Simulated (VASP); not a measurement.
**Mg16O17 (a cell with a defect): single point with PBE**

Mg16O17 (a cell with a defect):

```
Mg O
1.0
    -4.25438    4.25438    4.25438
     4.25438   -4.25438    4.25438
     4.25438    4.25438   -4.25438
Mg O
16 17
Direct
  0.99074 0.01456 0.01507
  0.99197 0.24970 0.75021
  0.99334 0.48481 0.48529
  0.99205 0.74967 0.25019
  0.25821 0.01454 0.75021
  0.24178 0.24900 0.49997
  0.24173 0.49935 0.24943
  0.25824 0.74970 0.01512
  0.49200 0.99994 0.49974
  0.49205 0.24966 0.25020
  0.49203 0.49926 0.00047
  0.49206 0.74967 0.75020
  0.74253 0.00012 0.25097
  0.74242 0.25037 0.00063
  0.72589 0.48503 0.75020
  0.72586 0.74968 0.48528
  0.99204 0.99837 0.50149
  0.99197 0.24962 0.25014
  0.99212 0.50104 0.99890
  0.08935 0.74960 0.75021
  0.24076 0.99835 0.24758
  0.24074 0.24707 0.99890
  0.24839 0.49030 0.75020
  0.24839 0.74967 0.49072
  0.50785 0.00915 0.00966
  0.49196 0.24983 0.75020
  0.47624 0.49029 0.49086
  0.49205 0.74968 0.25024
  0.73556 0.00908 0.75019
  0.74342 0.25235 0.50151
  0.74335 0.50098 0.25280
  0.73561 0.74967 0.00956
  0.89498 0.74979 0.75019
```

```json
{"Program": "VASP 6.6.1", "Task": "single point", "Functional": "PBE", "Potentials or basis": "VASP PAW PBE potentials, release 64 (Mg, O)", "Cutoff": "520 eV", "k mesh": "1 × 1 × 1, shifted", "Occupations": "fermi-dirac, width 0.01 eV", "Spin": "no spin polarisation"}
```

- Pressure: 6.5 GPa
- Largest force: 0.265 eV/Å
- Band gap on the k mesh: 5.40 eV

Forces in eV/Å, atoms in the order of the input:
```
Mg  -0.003 -0.006 -0.007
Mg  -0.001  0.000  0.004
Mg   0.001  0.011  0.009
Mg   0.000 -0.001  0.000
Mg  -0.010  0.009 -0.002
Mg   0.001 -0.008  0.002
Mg   0.004  0.004 -0.006
Mg  -0.012 -0.002  0.010
Mg   0.010  0.003  0.002
Mg   0.001  0.000  0.000
Mg   0.005 -0.003  0.001
Mg   0.004 -0.004 -0.002
Mg  -0.002 -0.006 -0.005
Mg  -0.002 -0.009  0.003
Mg   0.001 -0.001 -0.009
Mg   0.008  0.007 -0.008
O    0.002 -0.003  0.001
O    0.002  0.005  0.004
O    0.002  0.001 -0.009
O   -0.142  0.140  0.152
O    0.006  0.002  0.000
O    0.004 -0.002  0.002
O   -0.005  0.005 -0.003
O   -0.003  0.000  0.002
O    0.000  0.003  0.001
O   -0.010  0.011 -0.002
O   -0.006 -0.002  0.004
O   -0.003 -0.002  0.003
O   -0.003  0.003  0.005
O   -0.002 -0.003 -0.007
O   -0.002 -0.004  0.000
O    0.001  0.007  0.002
O    0.155 -0.155 -0.148
```

Stress tensor (GPa, compression positive):
```
 6.50 -1.62 -1.62
-1.62  6.50  1.62
-1.62  1.62  6.50
```

Levels at points of the mesh, in eV from the valence-band top:
```
           k point  band 63  band 64  band 65  band 66  band 67  band 68  band 69  band 70  band 71  band 72
(0.25, 0.25, 0.25)    -0.52    -0.51    -0.51     0.00     0.00     5.40     6.61     6.61     6.79     7.13
```

Run time: 81 s on 1 thread of Intel(R) Xeon(R) Processor (Emerald Rapids) (shared host), peak memory 0.4 GiB.

Caveat: the k points lie up to 1.04 Å⁻¹ apart.
